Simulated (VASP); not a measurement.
# W (P6_3/mmc) in VASP: further runs, part 2 of 2

VASP 6.6.1.

### 3 Single point, r2SCAN (18.22 Å³/atom)

This run uses another cell than the first one, of 18.22 Å³/atom.

Contents of POSCAR:

```
W
1.0
    2.8712092505      0.0000000000      0.0000000000
   -1.4356046253      2.4865401505      0.0000000000
    0.0000000000      0.0000000000     10.2097837876
W
4
Direct
    1.0000000000      0.0000000000      1.0000000000
    0.0000000000      1.0000000000      0.5000000000
    0.3333333333      0.6666666667      0.2500000000
    0.6666666667      0.3333333333      0.7500000000
```

Contents of INCAR.step1:

```
SYSTEM = W
ALGO = Normal ; EDIFF = 1E-4
ENCUT = 520 ; GGA = PE
ISMEAR = -1 ; LASPH = .TRUE.
LCHARG = .FALSE. ; LREAL = .FALSE.
LWAVE = .TRUE. ; NBANDS = 36
NELM = 60 ; PREC = Accurate
SIGMA = 0.1
```

Contents of INCAR.step2:

```
SYSTEM = W
ALGO = Normal ; EDIFF = 1E-6
ENCUT = 520 ; ISIF = 2
ISMEAR = -1 ; ISTART = 1
LASPH = .TRUE. ; LCHARG = .TRUE.
LELF = .TRUE. ; LMIXTAU = .TRUE.
LREAL = .FALSE. ; LVHAR = .TRUE.
LWAVE = .FALSE. ; METAGGA = R2SCAN
NBANDS = 36 ; NELM = 60
PREC = Accurate ; SIGMA = 0.1
```

Contents of KPOINTS:

```
k-points
0
G
  15 15 4
  0 0 0
```

Potentials or basis: VASP PAW PBE potentials, release 64 (W_sv).

Launch:

```console
cat potpaw_PBE.64/W_sv/POTCAR > POTCAR
cp INCAR.step1 INCAR
mpirun -np 1 vasp_std > vasp.out
cp INCAR.step2 INCAR
mpirun -np 1 vasp_std > vasp.out
```

OUTCAR:

```text
SYSTEM = W
   EDIFF = 1E-6
   ENCUT = 520
   ISIF = 2
   ISMEAR = -1
   ISTART = 1
   LASPH = .TRUE.
   LREAL = .FALSE.
   METAGGA = R2SCAN
   NELM = 60
   PREC = Accurate

 ion  position               nearest neighbor table
   1  0.000  0.000  0.000-   3 3.04   4 3.04   4 3.04   3 3.04   4 3.04   3 3.04
   2  0.000  0.000  0.500-   3 3.04   4 3.04   4 3.04   3 3.04   4 3.04   3 3.04
   3  0.333  0.667  0.250-   1 3.04   2 3.04   1 3.04   2 3.04   1 3.04   2 3.04
   4  0.667  0.333  0.750-   1 3.04   2 3.04   1 3.04   2 3.04   1 3.04   2 3.04

  LATTYP: Found a hexagonal cell.
 ALAT       =     2.8712092505
 C/A-ratio  =     3.5559176977

  Lattice vectors:

 A1 = (   2.8712092505,   0.0000000000,   0.0000000000)
 A2 = (  -1.4356046253,   2.4865401505,   0.0000000000)
 A3 = (   0.0000000000,   0.0000000000,  10.2097837876)

Analysis of symmetry for initial positions (statically):
=====================================================================
 Subroutine PRICEL returns:
 Original cell was already a primitive cell.

 Routine SETGRP: Setting up the symmetry group for a
 hexagonal supercell.

 Subroutine GETGRP returns: Found 24 space group operations
 (whereof 12 operations were pure point group operations)
 out of a pool of 24 trial point group operations.

The static configuration has the point symmetry D_3d.
 The point group associated with its full space group is D_6h.

Analysis of symmetry for dynamics (positions and initial velocities):
=====================================================================
 Subroutine PRICEL returns:
 Original cell was already a primitive cell.

 Routine SETGRP: Setting up the symmetry group for a
 hexagonal supercell.

 Subroutine GETGRP returns: Found 24 space group operations
 (whereof 12 operations were pure point group operations)
 out of a pool of 24 trial point group operations.

The dynamic configuration has the point symmetry D_3d.
 The point group associated with its full space group is D_6h.

 Subroutine INISYM returns: Found 24 space group operations
 (whereof 12 operations are pure point group operations),
 and found     1 'primitive' translations

----------------------------------------------------------------------------------------

                                     Primitive cell

  volume of cell :      72.8915

  direct lattice vectors                    reciprocal lattice vectors
     2.871209251  0.000000000  0.000000000     0.348285309  0.201082617  0.000000000
    -1.435604625  2.486540151  0.000000000     0.000000000  0.402165233  0.000000000
     0.000000000  0.000000000 10.209783788     0.000000000  0.000000000  0.097945267

  length of vectors
     2.871209251  2.871209251 10.209783788     0.402165233  0.402165233  0.097945267

  position of ions in fractional coordinates (direct lattice)
     0.000000000  0.000000000  0.000000000
     0.000000000  0.000000000  0.500000000
     0.333333333  0.666666667  0.250000000
     0.666666667  0.333333333  0.750000000

  ion indices of the primitive-cell ions
   primitive index   ion index
                 1           1
                 2           2
                 3           3
                 4           4

----------------------------------------------------------------------------------------

 KPOINTS: k-points

Automatic generation of k-mesh.
 Grid dimensions read from file:
 generate k-points for:   15   15    4

 Generating k-lattice:

  Cartesian coordinates                     Fractional coordinates (reciprocal lattice)
     0.023219021  0.013405508  0.000000000     0.066666667  0.000000000  0.000000000
     0.000000000  0.026811016  0.000000000     0.000000000  0.066666667  0.000000000
     0.000000000  0.000000000  0.024486317     0.000000000  0.000000000  0.250000000

  Length of vectors
     0.026811016  0.026811016  0.024486317

  Shift w.r.t. Gamma in fractional coordinates (k-lattice)
     0.000000000  0.000000000  0.000000000

 Subroutine IBZKPT returns following result:
 ===========================================

 Found     81 irreducible k-points:

 Following reciprocal coordinates:
            Coordinates               Weight
  0.000000  0.000000  0.000000      1.000000
  0.066667 -0.000000  0.000000      6.000000
  0.133333 -0.000000  0.000000      6.000000
  0.200000 -0.000000  0.000000      6.000000
  0.266667 -0.000000  0.000000      6.000000
  0.333333  0.000000  0.000000      6.000000
[... 16 lines left out ...]
  0.333333  0.200000  0.000000     12.000000
  0.400000  0.200000  0.000000      6.000000
 [... further k-points ...]
   k-points           NKPTS =     81   k-points in BZ     NKDIM =     81   number of bands    NBANDS=     36
   number of dos      NEDOS =    301   number of ions     NIONS =      4
   total plane-waves  NPLWV =  46080
   dimension x,y,z NGX =    24 NGY =   24 NGZ =   80
   dimension x,y,z NGXF=    48 NGYF=   48 NGZF=  160
   ions per type =               4
   NGX,Y,Z   is equivalent  to a cutoff of  13.90, 13.90, 13.03 a.u.
   NGXF,Y,Z  is equivalent  to a cutoff of  27.79, 27.79, 26.05 a.u.
 SYSTEM =  W
   PREC   = accura    normal or accurate (medium, high low for compatibility)
   ISTART =      1    job   : 0-new  1-cont  2-samecut
   ICHARG =      0    charge: 1-file 2-atom 10-const
   ISPIN  =      1    spin polarized calculation?
   LNONCOLLINEAR =      F non collinear calculations
   LSORBIT =      F    spin-orbit coupling
   LASPH  =      T    aspherical Exc in radial PAW
   ENCUT  =  520.0 eV  38.22 Ry    6.18 a.u.   5.34  5.34 18.98*2*pi/ulx,y,z
   NELM   =     60;   NELMIN=  2; NELMDL=  0     # of ELM steps
   EDIFF  = 0.1E-05   stopping-criterion for ELM
   LREAL  =      F    real-space projection
   EDIFFG = 0.1E-04   stopping-criterion for IOM
   NSW    =      0    number of steps for IOM
   IBRION =     -1    ionic relax: 0-MD 1-quasi-New 2-CG
   NFREE  =      0    steps in history (QN), initial steepest desc. (CG)
   ISIF   =      2    stress and relaxation
   ISYM   =      2    0-nonsym 1-usesym 2-fastsym
   POTIM  = 0.5000    time-step for ionic-motion
   TEBEG  =    0.0;   TEEND  =   0.0 temperature during run
   PSTRESS=    0.0 pullay stress
   NELECT =      56.0000    total number of electrons
   NUPDOWN=      -1.0000    fix difference up-down
   EMIN   =  10.00;   EMAX   =-10.00  energy-range for DOS
   EFERMI =   0.00;   METHOD = LEGACY
   ISMEAR =    -1;   SIGMA  =   0.10  broadening in eV -4-tet -1-fermi 0-gaus
   EFERMI_NEDOS =   21; number of points for ismear=-14 and -15
   IALGO  =     38    algorithm
   IMIX   =      4    mixing-type and parameters
     AMIX     =   0.40;   BMIX     =  1.00
     AMIX_MAG =   1.60;   BMIX_MAG =  1.00
  volume/ion in A,a.u.               =      18.22       122.97
  Fermi-wavevector in a.u.,A,eV,Ry     =   1.499381  2.833418 30.587831  2.248142
  Thomas-Fermi vector in A             =   2.611018
   LORBIT       =      0    0 simple, 1 ext, 2 COOP (PROOUT), +10 PAW based schemes
   METAGGA = R2SCAN    functional components
   LHFCALC =     F    Hartree Fock is set to
   AEXX    =    0.0000 exact exchange contribution
   IVDW    =     0    specifies the selected vdW correction
   LEPSILON=     F    determine dielectric tensor
   LRPA    =     F    only Hartree local field effects (RPA)
 non-spin polarized calculation
  energy-cutoff  :      520.00
  volume of cell :       72.89
 maximum number of plane-waves:      2018
 NGX is ok and might be reduce to    24

 number of electron      55.9999996 magnetization

 Free energy of the ion-electron system (eV)
  ---------------------------------------------------
  ext. energy  EPLUGINS =         0.00000000
  ---------------------------------------------------
  free energy    TOTEN  =      -202.59907977 eV

  energy without entropy =     -202.46961717  energy(sigma->0) =     -202.53434847

 E-fermi :   9.0964     XC(G=0): -14.0609

 val. band max:        9.0921177342   @ k =   0.0000   0.0000   0.2500
 cond. band min:       9.0997922354   @ k =   0.4667  -0.0000   0.0000
 fundamental gap:      0.0076745012
 Fermi energy:         9.0964482898

 k-point     1 :       0.0000    0.0000    0.0000
  band No.  band energies     occupation
      1     -66.8569      2.00000
      2     -66.8407      2.00000
      3     -66.8187      2.00000
      4     -66.8024      2.00000
      5     -30.7447      2.00000
      6     -30.4247      2.00000
[... 28 lines left out ...]
     35      11.9509      0.00000
     36      11.9509      0.00000
[... 866 lines left out ...]
      6     -30.6584      2.00000
[... 28 lines left out ...]
     35      13.1320      0.00000
     36      13.2543      0.00000

 [... further k-points ...]
[... 5 lines left out ...]
  --------------------------------------------------------------------------------------
  -------------------------------------------------------------------------------------
  Total      -12.6538699    -12.6538699    -10.3384007      0.0000000      0.0000000      0.0000000
  in kB     -278.1359202   -278.1359202   -227.2412006      0.0000000      0.0000000      0.0000000
  external PRESSURE =    -261.1710137 kB  Pullay stress =       0.0000000 kB

 VOLUME and BASIS-vectors are now :
 -----------------------------------------------------------------------------
  energy-cutoff  :      520.00
  volume of cell :       72.89
      direct lattice vectors                 reciprocal lattice vectors
     2.871209251  0.000000000  0.000000000     0.348285309  0.201082617  0.000000000
    -1.435604625  2.486540151  0.000000000     0.000000000  0.402165233  0.000000000
     0.000000000  0.000000000 10.209783788     0.000000000  0.000000000  0.097945267

 POSITION                                       TOTAL-FORCE (eV/Angst)
 -----------------------------------------------------------------------------------
      0.00000      0.00000      0.00000        -0.000000      0.000000     -0.000000
      0.00000      0.00000      5.10489        -0.000000      0.000000     -0.000000
     -0.00000      1.65769      2.55245         0.000000     -0.000000     -0.000000
      1.43560      0.82885      7.65734        -0.000000      0.000000      0.000000
 -----------------------------------------------------------------------------------
    total drift:                               -0.000000      0.000000     -0.000000

  FREE ENERGIE OF THE ION-ELECTRON SYSTEM (eV)
  ---------------------------------------------------
  free  energy   TOTEN  =      -202.5990797734 eV

  energy  without entropy=     -202.4696171746  energy(sigma->0) =     -202.53434847
```

It took 8.6 min on 1 thread of Intel Xeon Platinum 8488C (Sapphire Rapids), shared host; peak memory 0.31 GiB.

What came out:

| Quantity | Value |
| --- | --- |
| Free energy | -202.5991 eV |
| Pressure | -26.1 GPa |
| Band gap on the k mesh | zero (bands 28 and 29 overlap by 1.39 eV) |

Caveat: the stress differs along the axes, from -28 to -23 GPa; the PAW data sets were made with another functional, which shifts forces and pressure a little; spin-orbit coupling is left out, which moves the levels of the heavy elements.

### 4 Single point, r2SCAN

This run uses another cell than the first one, of 16.27 Å³/atom.

Contents of POSCAR:

```
W
1.0
    2.7647689089      0.0000000000      0.0000000000
   -1.3823844545      2.3943601107      0.0000000000
    0.0000000000      0.0000000000      9.8312906932
W
4
Direct
    1.0000000000      0.0000000000      1.0000000000
    0.0000000000      1.0000000000      0.5000000000
    0.3333333333      0.6666666667      0.2500000000
    0.6666666667      0.3333333333      0.7500000000
```

Contents of INCAR.step1:

```
ALGO = Normal ; EDIFF = 1E-4
ENCUT = 520 ; GGA = PE
ISMEAR = -1 ; LASPH = True
LCHARG = False ; LREAL = False
LWAVE = True ; NBANDS = 36
NELM = 60 ; PREC = Accurate
SIGMA = 0.1
```

Contents of INCAR.step2:

```
ALGO = Normal ; EDIFF = 1E-6
ENCUT = 520 ; ISIF = 2
ISMEAR = -1 ; ISTART = 1
LASPH = True ; LCHARG = True
LELF = True ; LMIXTAU = True
LREAL = False ; LVHAR = True
LWAVE = False ; METAGGA = R2SCAN
NBANDS = 36 ; NELM = 60
PREC = Accurate ; SIGMA = 0.1
```

Contents of KPOINTS:

```
k-points
0
Gamma
  17 17 5
```

Launch:

```console
cat potpaw_PBE.64/W_sv/POTCAR > POTCAR
cp INCAR.step1 INCAR
mpirun -np 1 vasp_std > vasp.out
cp INCAR.step2 INCAR
mpirun -np 1 vasp_std > vasp.out
```

It took 12 min on 1 thread of Intel Xeon Platinum 8488C (Sapphire Rapids), shared host; peak memory 0.32 GiB.

It converged, with:

```
Free energy            : -203.2733 eV
Pressure               : 1.2 GPa
Band gap on the k mesh : zero (bands 28 and 29 overlap by 1.92 eV)
```

Stress tensor (GPa, compression positive):
```
1.30 0.00 0.00
0.00 1.30 0.00
0.00 0.00 0.86
```

Levels at points of the mesh, in eV from the Fermi level:
```tsv
k point	band 26	band 27	band 28	band 29	band 30	band 31
(0.00, 0.00, 0.00)	-0.52	-0.44	-0.44	-0.17	-0.17	0.01
```

Caveat: the PAW data sets were made with another functional, which shifts forces and pressure a little; spin-orbit coupling is left out, which moves the levels of the heavy elements.

### 5 The runs side by side

```csv
cell,k mesh,gap on the mesh (eV),pressure (GPa)
"a = 2.837, b = 2.837, c = 10.087 Å, angles 90.0, 90.0, 120.0°, 4 atoms",15 × 15 × 4,none,-18.8
"a = 2.871, b = 2.871, c = 10.210 Å, angles 90.0, 90.0, 120.0°, 4 atoms",15 × 15 × 4,none,-26.1
"a = 2.765, b = 2.765, c = 9.831 Å, angles 90.0, 90.0, 120.0°, 4 atoms",17 × 17 × 5,none,1.2
```

Alike in all rows: task single point; level r2SCAN; potentials or basis VASP PAW PBE potentials, release 64 (W_sv); no spin polarisation; cutoff (eV) 520; smearing fermi-dirac 0.1 eV.

Caveats: the PAW data sets were made with another functional, which shifts forces and pressure a little; spin-orbit coupling is left out, which moves the levels of the heavy elements; the cell stands under tension (at least some runs); the stress differs along the axes, from -28 to -23 GPa (at least some runs).

Total energies depend on the potentials used, so only differences within one code and one set of settings carry meaning.
